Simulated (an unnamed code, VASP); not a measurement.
## Two plane-wave programs on Ga2Sb2CO

```
Sb Ga O C
1.0
     4.33438    0.00000    0.00000
    -2.16719    3.75368    0.00000
     0.00000    0.00000   23.31974
Sb Ga O C
2 2 1 1
Direct
  0.00000 0.00000 0.17153
  0.33333 0.66667 0.33016
  0.33333 0.66667 0.20947
  0.66667 0.33333 0.36320
  0.77778 0.77778 0.49614
  0.77778 0.77778 0.54545
```

Alike in both runs: task single point; functional PBE; dispersion D3(BJ); k mesh 6 × 6 × 1; occupations gaussian, width 0.1 eV; no spin polarisation.

|  | VASP | unnamed code |
| --- | --- | --- |
| version | VASP 6.6.1 | unnamed code |
| potentials or method | VASP PAW PBE potentials, release 64 (Sb_d_GW, Ga_d, O, C) | scalar-relativistic, plane waves, PAW |
| plane-wave cutoff (eV) | 520 | 420 |
| valence electrons in the cell | 66 | 66 |

The unnamed code gave:

| Quantity | Value |
| --- | --- |
| gap on the k mesh at the Fermi level (eV) | 0.03 |
| least direct gap on the mesh (eV) | 0.15 |
| rms of the force components (eV/Å) | 0.494 |

Question: Which values does VASP return?

Answer: gap on the k mesh at the Fermi level (eV): 0.03; least direct gap on the mesh (eV): 0.15; rms of the force components (eV/Å): 0.225.

One of these differences is far larger than is usual between the two programs; its cause wasn't traced.

Neither program's run includes spin-orbit coupling. Noted on VASP's run: the standard files for N, O and F lose accuracy on very short bonds.

Run times:

- unnamed code: 31 s of wall time on 1 thread of an Arm Neoverse V2, started by `dft run input.yaml --threads 1 --pin off --max-ram 3072MiB --backend cpu --events-out ev --progress --plain --runs-dir out`.

Each time is that of a single run on a shared host, so it is rough. A run may also have computed things that aren't shown. The unnamed code was a development build.
